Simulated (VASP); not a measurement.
# Ru (P6_3/mmc) in VASP: single point with PBE

Aim: the single point of Ru with PBE.

Program: VASP 6.6.1. These are calculated values, not measurements. Logs are shortened: lines on timing, memory, paths and dates and some standing lists are left out, and cuts for length are marked.

## 1. The cell of the first run

It takes space group P6_3/mmc (No. 194, hexagonal). The conventional cell has a = 2.720 Å, b = 2.720 Å, c = 4.297 Å, α = 90.00°, β = 90.00°, γ = 120.00°. Ru (site symmetry -6m2) has 12 Ru at 2.66 to 2.72 Å within 3.5 Å.

## 2. Single point, PBE

The input, INCAR:

```
PREC = Accurate ; ENCUT = 500
EDIFF = 1E-6 ; ISMEAR = 0
SIGMA = 0.1 ; LREAL = False
LASPH = True ; NELM = 120
ALGO = Normal ; ISIF = 2
LWAVE = False ; LCHARG = False
GGA = PE ; NBANDS = 21
GGA_COMPAT = False
```

The input, KPOINTS:

```
regular mesh
0
Gamma
  18 18 10
```

The input, POSCAR:

```
Ru
1.0
    2.7198286991      0.0000000000      0.0000000000
   -1.3599143495      2.3554407473      0.0000000000
    0.0000000000      0.0000000000      4.2967648176
Ru
2
Direct
    0.3333333333      0.6666666667      0.2500000000
    0.6666666667      0.3333333333      0.7500000000
```

Potentials or basis: VASP PAW PBE potentials, release 64 (Ru_pv).

Run with:

```bash
$ cat potpaw_PBE.64/Ru_pv/POTCAR > POTCAR
$ mpirun -np 1 vasp_std > vasp.out
```

OUTCAR:

```text
PREC = Accurate
   ENCUT = 500
   EDIFF = 1E-6
   ISMEAR = 0
   LREAL = False
   LASPH = True
   NELM = 120
   ISIF = 2
   GGA = PE

 ion  position               nearest neighbor table
   1  0.333  0.667  0.250-   2 2.66   2 2.66   2 2.66   2 2.66   2 2.66   2 2.66
   2  0.667  0.333  0.750-   1 2.66   1 2.66   1 2.66   1 2.66   1 2.66   1 2.66

  LATTYP: Found a hexagonal cell.
 ALAT       =     2.7198286991
 C/A-ratio  =     1.5797924402

  Lattice vectors:

 A1 = (   2.7198286991,   0.0000000000,   0.0000000000)
 A2 = (  -1.3599143495,   2.3554407473,   0.0000000000)
 A3 = (   0.0000000000,   0.0000000000,   4.2967648176)

Analysis of symmetry for initial positions (statically):
=====================================================================
 Subroutine PRICEL returns:
 Original cell was already a primitive cell.

 Routine SETGRP: Setting up the symmetry group for a
 hexagonal supercell.

 Subroutine GETGRP returns: Found 24 space group operations
 (whereof 12 operations were pure point group operations)
 out of a pool of 24 trial point group operations.

The static configuration has the point symmetry D_3d.
 The point group associated with its full space group is D_6h.

Analysis of symmetry for dynamics (positions and initial velocities):
=====================================================================
 Subroutine PRICEL returns:
 Original cell was already a primitive cell.

 Routine SETGRP: Setting up the symmetry group for a
 hexagonal supercell.

 Subroutine GETGRP returns: Found 24 space group operations
 (whereof 12 operations were pure point group operations)
 out of a pool of 24 trial point group operations.

The dynamic configuration has the point symmetry D_3d.
 The point group associated with its full space group is D_6h.

 Subroutine INISYM returns: Found 24 space group operations
 (whereof 12 operations are pure point group operations),
 and found     1 'primitive' translations

----------------------------------------------------------------------------------------

                                     Primitive cell

  volume of cell :      27.5268

  direct lattice vectors                    reciprocal lattice vectors
     2.719828699  0.000000000  0.000000000     0.367670214  0.212274497  0.000000000
    -1.359914349  2.355440747  0.000000000     0.000000000  0.424548994  0.000000000
     0.000000000  0.000000000  4.296764818     0.000000000  0.000000000  0.232733241

  length of vectors
     2.719828699  2.719828699  4.296764818     0.424548994  0.424548994  0.232733241

  position of ions in fractional coordinates (direct lattice)
     0.333333333  0.666666667  0.250000000
     0.666666667  0.333333333  0.750000000

  ion indices of the primitive-cell ions
   primitive index   ion index
                 1           1
                 2           2

----------------------------------------------------------------------------------------

 KPOINTS: regular mesh

Automatic generation of k-mesh.
 Grid dimensions read from file:
 generate k-points for:   18   18   10

 Generating k-lattice:

  Cartesian coordinates                     Fractional coordinates (reciprocal lattice)
     0.020426123  0.011793028  0.000000000     0.055555556  0.000000000  0.000000000
     0.000000000  0.023586055  0.000000000     0.000000000  0.055555556  0.000000000
     0.000000000  0.000000000  0.023273324     0.000000000  0.000000000  0.100000000

  Length of vectors
     0.023586055  0.023586055  0.023273324

  Shift w.r.t. Gamma in fractional coordinates (k-lattice)
     0.000000000  0.000000000  0.000000000

 Subroutine IBZKPT returns following result:
 ===========================================

 Found    222 irreducible k-points:

 Following reciprocal coordinates:
            Coordinates               Weight
  0.000000  0.000000  0.000000      1.000000
  0.055556  0.000000  0.000000      6.000000
  0.111111  0.000000  0.000000      6.000000
  0.166667  0.000000  0.000000      6.000000
  0.222222 -0.000000  0.000000      6.000000
  0.277778  0.000000  0.000000      6.000000
[... 16 lines left out ...]
  0.333333  0.111111  0.000000     12.000000
  0.388889  0.111111  0.000000     12.000000
 [... further k-points ...]
   k-points           NKPTS =    222   k-points in BZ     NKDIM =    222   number of bands    NBANDS=     21
   number of dos      NEDOS =    301   number of ions     NIONS =      2
   total plane-waves  NPLWV =  12800
   dimension x,y,z NGX =    20 NGY =   20 NGZ =   32
   dimension x,y,z NGXF=    40 NGYF=   40 NGZF=   64
   ions per type =               2
   NGX,Y,Z   is equivalent  to a cutoff of  12.22, 12.22, 12.38 a.u.
   NGXF,Y,Z  is equivalent  to a cutoff of  24.45, 24.45, 24.76 a.u.
 SYSTEM =  unknown system
   PREC   = accura    normal or accurate (medium, high low for compatibility)
   ISTART =      0    job   : 0-new  1-cont  2-samecut
   ICHARG =      2    charge: 1-file 2-atom 10-const
   ISPIN  =      1    spin polarized calculation?
   LNONCOLLINEAR =      F non collinear calculations
   LSORBIT =      F    spin-orbit coupling
   LASPH  =      T    aspherical Exc in radial PAW
   ENCUT  =  500.0 eV  36.75 Ry    6.06 a.u.   4.96  4.96  7.83*2*pi/ulx,y,z
   NELM   =    120;   NELMIN=  2; NELMDL= -5     # of ELM steps
   EDIFF  = 0.1E-05   stopping-criterion for ELM
   LREAL  =      F    real-space projection
   EDIFFG = 0.1E-04   stopping-criterion for IOM
   NSW    =      0    number of steps for IOM
   IBRION =     -1    ionic relax: 0-MD 1-quasi-New 2-CG
   NFREE  =      0    steps in history (QN), initial steepest desc. (CG)
   ISIF   =      2    stress and relaxation
   ISYM   =      2    0-nonsym 1-usesym 2-fastsym
   POTIM  = 0.5000    time-step for ionic-motion
   TEBEG  =    0.0;   TEEND  =   0.0 temperature during run
   PSTRESS=    0.0 pullay stress
   NELECT =      28.0000    total number of electrons
   NUPDOWN=      -1.0000    fix difference up-down
   EMIN   =  10.00;   EMAX   =-10.00  energy-range for DOS
   EFERMI =   0.00;   METHOD = LEGACY
   ISMEAR =     0;   SIGMA  =   0.10  broadening in eV -4-tet -1-fermi 0-gaus
   EFERMI_NEDOS =   21; number of points for ismear=-14 and -15
   IALGO  =     38    algorithm
   IMIX   =      4    mixing-type and parameters
     AMIX     =   0.40;   BMIX     =  1.00
     AMIX_MAG =   1.60;   BMIX_MAG =  1.00
  volume/ion in A,a.u.               =      13.76        92.88
  Fermi-wavevector in a.u.,A,eV,Ry     =   1.646427  3.111295 36.881597  2.710721
  Thomas-Fermi vector in A             =   2.736057
   LORBIT       =      0    0 simple, 1 ext, 2 COOP (PROOUT), +10 PAW based schemes
   GGA     = PE    functional components
   LHFCALC =     F    Hartree Fock is set to
   AEXX    =    0.0000 exact exchange contribution
   IVDW    =     0    specifies the selected vdW correction
   LEPSILON=     F    determine dielectric tensor
   LRPA    =     F    only Hartree local field effects (RPA)
 non-spin polarized calculation
 Gauss-broadening in eV      SIGMA  =   0.10
  energy-cutoff  :      500.00
  volume of cell :       27.53
 maximum number of plane-waves:       732
 NGX is ok and might be reduce to    20

 number of electron      28.0000013 magnetization

 Free energy of the ion-electron system (eV)
  ---------------------------------------------------
  ext. energy  EPLUGINS =         0.00000000
  ---------------------------------------------------
  free energy    TOTEN  =       -18.47176006 eV

  energy without entropy =      -18.46244808  energy(sigma->0) =      -18.46710407

 E-fermi :  12.5868     XC(G=0): -14.0348

 val. band max:       12.5842849098   @ k =   0.1667   0.1111   0.3000
 cond. band min:      12.5892121069   @ k =   0.4444   0.1111   0.5000
 fundamental gap:      0.0049271971
 Fermi energy:        12.5867522592

 k-point     1 :       0.0000    0.0000    0.0000
  band No.  band energies     occupation
      1     -31.0054      2.00000
      2     -30.1122      2.00000
      3     -30.1122      2.00000
      4     -29.9477      2.00000
      5     -29.9477      2.00000
      6     -29.9083      2.00000
[... 13 lines left out ...]
     20      23.0339      0.00000
     21      23.0473      0.00000

 k-point     2 :       0.0556    0.0000    0.0000
  band No.  band energies     occupation
      1     -30.9953      2.00000
      2     -30.1336      2.00000
      3     -30.1195      2.00000
      4     -29.9701      2.00000
      5     -29.9506      2.00000
      6     -29.9130      2.00000
[... 13 lines left out ...]
     20      23.0339      0.00000
     21      23.0465      0.00000

 k-point     3 :       0.1111    0.0000    0.0000
  band No.  band energies     occupation
      1     -30.9656      2.00000
      2     -30.1951      2.00000
      3     -30.1401      2.00000
      4     -30.0339      2.00000
      5     -29.9593      2.00000
      6     -29.9272      2.00000
[... 13 lines left out ...]
     20      23.0338      0.00000
     21      23.0444      0.00000

 k-point     4 :       0.1667    0.0000    0.0000
  band No.  band energies     occupation
      1     -30.9181      2.00000
      2     -30.2894      2.00000
      3     -30.1709      2.00000
      4     -30.1300      2.00000
      5     -29.9732      2.00000
      6     -29.9509      2.00000
[... 13 lines left out ...]
     20      23.0337      0.00000
     21      23.0420      0.00000

 k-point     5 :       0.2222   -0.0000    0.0000
  band No.  band energies     occupation
      1     -30.8558      2.00000
      2     -30.4051      2.00000
      3     -30.2451      2.00000
      4     -30.2075      2.00000
      5     -29.9912      2.00000
      6     -29.9839      2.00000
[... 13 lines left out ...]
     20      23.0337      0.00000
     21      23.0398      0.00000
[... 382 lines left out ...]
     20      23.0336      0.00000
     21      23.0384      0.00000

 k-point    22 :       0.2778    0.1111    0.0000
  band No.  band energies     occupation
      1     -30.6819      2.00000
      2     -30.6311      2.00000
      3     -30.5028      2.00000
      4     -30.2931      2.00000
      5     -30.0891      2.00000
      6     -30.0787      2.00000
[... 13 lines left out ...]
     20      23.0327      0.00000
     21      23.0348      0.00000

 k-point    23 :       0.3333    0.1111    0.0000
  band No.  band energies     occupation
      1     -30.7193      2.00000
      2     -30.6070      2.00000
      3     -30.5623      2.00000
      4     -30.3381      2.00000
      5     -30.1414      2.00000
      6     -30.0988      2.00000
[... 13 lines left out ...]
     20      23.0335      0.00000
     21      23.2934      0.00000

 k-point    24 :       0.3889    0.1111    0.0000
  band No.  band energies     occupation
      1     -30.7766      2.00000
      2     -30.6011      2.00000
      3     -30.5462      2.00000
      4     -30.3670      2.00000
      5     -30.1873      2.00000
      6     -30.1118      2.00000
[... 13 lines left out ...]
     20      23.0330      0.00000
     21      23.6423      0.00000

 [... further k-points ...]

------------------------ aborting loop because EDIFF is reached ----------------------------------------

  FORCE on cell =-STRESS in cart. coord.  units (eV):
  Direction    XX          YY          ZZ          XY          YZ          ZX
  --------------------------------------------------------------------------------------
  -------------------------------------------------------------------------------------
  Total       -0.0063507     -0.0063507     -0.0078191     -0.0000000      0.0000000      0.0000000
  in kB       -0.3696355     -0.3696355     -0.4551030     -0.0000000      0.0000000      0.0000000
  external PRESSURE =      -0.3981247 kB  Pullay stress =       0.0000000 kB

 VOLUME and BASIS-vectors are now :
 -----------------------------------------------------------------------------
  energy-cutoff  :      500.00
  volume of cell :       27.53
      direct lattice vectors                 reciprocal lattice vectors
     2.719828699  0.000000000  0.000000000     0.367670214  0.212274497  0.000000000
    -1.359914349  2.355440747  0.000000000     0.000000000  0.424548994  0.000000000
     0.000000000  0.000000000  4.296764818     0.000000000  0.000000000  0.232733241

 POSITION                                       TOTAL-FORCE (eV/Angst)
 -----------------------------------------------------------------------------------
     -0.00000      1.57029      1.07419        -0.000000     -0.000000      0.000000
      1.35991      0.78515      3.22257         0.000000      0.000000      0.000000
 -----------------------------------------------------------------------------------
    total drift:                                0.000000     -0.000000      0.000000

  FREE ENERGIE OF THE ION-ELECTRON SYSTEM (eV)
  ---------------------------------------------------
  free  energy   TOTEN  =       -18.4717600637 eV

  energy  without entropy=      -18.4624480753  energy(sigma->0) =      -18.46710407
```

Wall time 80 s (1 thread of Intel Xeon 8481C, shared host); peak memory 0.21 GiB.

What came out:

| Quantity | Value |
| --- | --- |
| Free energy | -18.4718 eV |
| Pressure | 0.0 GPa |
| Band gap on the k mesh | zero (bands 14 and 15 overlap by 3.07 eV) |
